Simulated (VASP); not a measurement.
A run of VASP 6.6.1 is set up as follows.

File INCAR:

```
SYSTEM = Hf7AlO15
PREC     = Accurate       ! precision mode
ENCUT    = 520            ! plane-wave cutoff, eV
EDIFF    = 1E-6           ! SCF threshold, eV
ISMEAR   = -1             ! smearing method
SIGMA    = 0.01           ! smearing width, eV
LREAL    = .False.        ! projectors in reciprocal space
LASPH    = .True.         ! aspherical terms in the spheres
NELM     = 120            ! most SCF steps
ALGO     = Normal         ! electronic algorithm
ISIF     = 2              ! what is computed and relaxed
LWAVE    = .False.        ! write WAVECAR
LCHARG   = .False.        ! write CHGCAR
GGA      = PE             ! functional
NBANDS   = 98             ! bands
NELECT   = 162.0        
GGA_COMPAT= .False.
```

File KPOINTS:

```
Automatic mesh
0
Gamma
  1 1 1
  0 0 0
```

Contents of POSCAR:

```
Hf7AlO15
1.0
   -0.8929106200      5.2124939800      5.2775973300
    4.2687115500      0.0000000000      5.2725637200
    5.1616221700      5.2124939800     -0.0050336100
Hf Al O
7 1 15
Direct
    0.4486051564      0.2695972242      0.0067384870
    0.9529011073      0.7748075648      0.5156529149
    0.0155762177      0.7742887519      0.9545409698
    0.5137690996      0.2918369251      0.4448520555
    0.0868735004      0.2059974062      0.4827160303
    0.5559609506      0.7369445147      0.9867550758
    0.9874801444      0.2221353050      0.0550545849
    0.4484569379      0.7267488780      0.5604140594
    0.1479933213      0.8365225831      0.6098565707
    0.6286135353      0.3476955314      0.1164094835
    0.1091059898      0.4121515643      0.1479784318
    0.6405652509      0.8289626597      0.6223967833
    0.3521836964      0.6695204681      0.8944009568
    0.8660647133      0.1583058878      0.4026333467
    0.3989112616      0.0698528636      0.3793864239
    0.9010747456      0.5817707014      0.8712962222
    0.3012908308      0.0388944849      0.0384085544
    0.0217193315      0.1459846878      0.7983245892
    0.5333687793      0.6301550880      0.3137907603
    0.1844332110      0.4652299126      0.4687650494
    0.6979964966      0.9747329088      0.9378593975
    0.4776253456      0.3962905361      0.6878466958
    0.9503208725      0.8744736080      0.2071513516
```

Potentials or basis: VASP PAW PBE potentials, release 64 (Hf_pv, Al, O).

Command:

```sh
$ cat potpaw_PBE.64/Hf_pv/POTCAR potpaw_PBE.64/Al/POTCAR potpaw_PBE.64/O/POTCAR > POTCAR
$ mpirun -np 1 vasp_gam > vasp.out
```

(1) Predict the largest force.

Results:

(1) 0.173 eV/Å.

Caveat: the k points lie up to 1.11 Å⁻¹ apart, too coarse for converged energies, forces and pressures; the cell carries a net charge on a neutralising background, which shifts energy and pressure.

Cost: the PBE single point behind this (23 atoms in its input) needed 2.2 min on one MPI rank of Intel Xeon 8481C. The host was shared with other jobs.
